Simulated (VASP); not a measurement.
**H3C2N: single point with PBE+D3(BJ)**

The system is H3C2N.

```
CELL_PARAMETERS angstrom
8.05175 0.00000 0.00000
0.00000 8.05175 0.00000
0.00000 0.00000 8.05175
ATOMIC_POSITIONS crystal
C 0.97984 0.67502 0.32277
C 0.11319 0.78534 0.27077
C 0.35602 0.05391 0.55482
C 0.28514 0.19532 0.48254
C 0.68399 0.44746 0.68756
C 0.76109 0.52951 0.82054
C 0.57276 0.95009 0.11157
C 0.67039 0.03174 0.24082
C 0.09795 0.22340 0.05026
C 0.93368 0.20099 0.97125
C 0.49096 0.40735 0.12390
C 0.52748 0.51636 0.26327
N 0.21962 0.87244 0.22836
N 0.22839 0.31134 0.41931
N 0.80116 0.60130 0.93845
N 0.76465 0.09930 0.33044
N 0.81167 0.17592 0.89153
N 0.54394 0.59731 0.37911
H 0.02721 0.57689 0.40450
H 0.88428 0.74913 0.39035
H 0.92195 0.62259 0.21113
H 0.44972 0.98748 0.47474
H 0.43196 0.07607 0.66900
H 0.25755 0.97232 0.59465
H 0.74631 0.50082 0.57580
H 0.68891 0.31245 0.69632
H 0.55762 0.49429 0.66207
H 0.57656 0.01556 0.99819
H 0.62583 0.82257 0.09545
H 0.44038 0.94264 0.14982
H 0.08868 0.25063 0.18570
H 0.16096 0.10393 0.03962
H 0.16447 0.33242 0.99580
H 0.46520 0.48640 0.01520
H 0.58863 0.32235 0.08464
H 0.37546 0.34499 0.16424
```

```json
{
 "Program": "VASP 6.6.1",
 "Task": "single point",
 "Functional": "PBE",
 "Dispersion": "D3(BJ)",
 "Potentials or basis": "VASP PAW PBE potentials, release 64 (C, N, H)",
 "Cutoff": "520 eV",
 "k mesh": "1 × 1 × 1",
 "Occupations": "fermi-dirac, width 0.05 eV",
 "Spin": "no spin polarisation",
 "Dipole correction": "no",
 "Further INCAR settings": "LREAL = Auto; ALGO = Normal; EDIFF = 1e-06; NBANDS = 72"
}
```

The pressure is 0.3 GPa, the largest force is 2.873 eV/Å and the band gap on the k mesh is 6.05 eV. The dispersion energy per atom is -0.046 eV.

Forces on the atoms (eV/Å):
```
C   -0.198  0.643  0.205
C   -0.683 -0.684  0.355
C    2.028 -1.525  1.073
C    0.194  0.624 -0.265
C   -0.178  0.629 -2.181
C   -0.707  0.134  0.921
C   -0.128 -1.161  1.807
C    1.089  0.615 -0.039
C   -1.026  0.635  0.187
C   -1.205 -0.299 -1.318
C   -0.691  0.738  0.041
C    0.029 -1.682 -1.973
N    0.146  0.386 -0.184
N   -0.463  0.715 -0.246
N    0.765  0.598  0.802
N   -1.104 -0.672 -0.533
N    2.265  0.237  1.752
N    0.323  1.596  1.637
H    0.095 -0.084 -0.085
H    0.310 -0.259 -0.259
H   -0.076 -0.105 -0.012
H   -0.958  0.356  0.123
H   -0.424  0.494 -0.334
H   -0.387 -0.697 -0.048
H   -0.049 -0.877  0.030
H    0.179 -0.027 -0.142
H    0.008 -0.164  0.516
H    0.456  0.831 -1.246
H   -0.362  0.544 -0.061
H    0.439 -0.265  0.024
H   -0.275 -0.175 -0.462
H    0.449  0.003 -0.117
H   -0.282 -0.734 -0.089
H   -0.157 -0.058  0.058
H    0.233 -0.115  0.411
H    0.343 -0.191 -0.349
```

Stress tensor (GPa, compression positive):
```
-1.04  0.06 -0.20
 0.06  1.00 -0.45
-0.20 -0.45  1.06
```

Levels at points of the mesh, in eV from the valence-band top:
```csv
k point,band 44,band 45,band 46,band 47,band 48,band 49,band 50,band 51,band 52,band 53
"(0.00, 0.00, 0.00)",-0.31,-0.29,-0.17,-0.12,0.00,6.05,6.55,6.66,6.73,6.82
```

Run time: 2.2 min on 1 thread of Intel Xeon 8481C, on a shared host, peak memory 0.47 GiB.

Caveat: the k points lie up to 0.78 Å⁻¹ apart.
